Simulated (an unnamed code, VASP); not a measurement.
**One calculation of TiS2, two programs**

The input INCAR:

```
PREC     = Accurate       # precision mode
ENCUT    = 450            # plane-wave cutoff, eV
EDIFF    = 1E-7           # SCF threshold, eV
ISMEAR   = 0              # smearing method
SIGMA    = 0.01           # smearing width, eV
LREAL    = False          # projectors in reciprocal space
LASPH    = True           # aspherical terms in the spheres
NELM     = 120            # most SCF steps
ALGO     = Normal         # electronic algorithm
ISIF     = 2              # what is computed and relaxed
LWAVE    = False          # write WAVECAR
LCHARG   = False          # write CHGCAR
GGA      = PE             # functional
IBRION   = 2              # ionic algorithm
NSW      = 50             # ionic steps
EDIFFG   = -0.01          # ionic threshold
GGA_COMPAT= False        
NELMIN   = 4
```

The input KPOINTS:

```
regular mesh
0
Gamma
  5 5 3
```

Contents of POSCAR:

```
TiS2
1.0
    3.4120000000      0.0000000000      0.0000000000
   -1.7060000000      2.9548790000      0.0000000000
    0.0000000000      0.0000000000      5.6950000000
Ti S
1 2
Direct
    0.0010999393     -0.0016796127      0.0064023824
    0.3325032826      0.6672230846      0.2541680802
    0.6611677777      0.3303299786      0.7504941261
```

Input for the unnamed code:

```yaml
crystal:
  lattice:
    - [3.412, 0.0, 0.0]
    - [-1.706, 2.954879, 0.0]
    - [0.0, 0.0, 5.695]
  atoms:
    - { symbol: Ti, position: [0.0010999393455049396, -0.0016796126942630527, 0.006402382406517418] }
    - { symbol: S, position: [0.33250328263741735, 0.6672230845855299, 0.25416808020297166] }
    - { symbol: S, position: [0.6611677776661454, 0.33032997858718155, 0.7504941261435567] }
basis:
  ecutwfc: 557.833418042754
kpoints:
  mp_grid:
    grid: [5, 5, 3]
hamiltonian:
  xc: pbe
  pseudopotentials:
    kind: paw
scf:
  occupations:
    method: fixed
relax:
  max_steps: 30
```

Alike in both runs: task relaxation of the atoms; functional PBE; k mesh 5 × 5 × 3; no spin polarisation.

|  | VASP | unnamed code |
| --- | --- | --- |
| version | VASP 6.6.1 | unnamed code |
| potentials or method | VASP PAW PBE potentials, release 64 (Ti_sv, S), cutoff 450 eV | plane waves, PAW |
| occupations | gaussian, width 0.01 eV | fixed |
| valence electrons in the cell | 24 | 24 |

VASP gave:

```
gap on the k mesh at the Fermi level, each at its own relaxed structure (eV) : 0.14
```

**Question.** What did the unnamed code give for the same quantities?

**Answer.** gap on the k mesh at the Fermi level, each at its own relaxed structure (eV): 0.15.

The unnamed code's warnings: metallic iterate.

The k mesh is coarse, so the values compare programs but aren't converged.
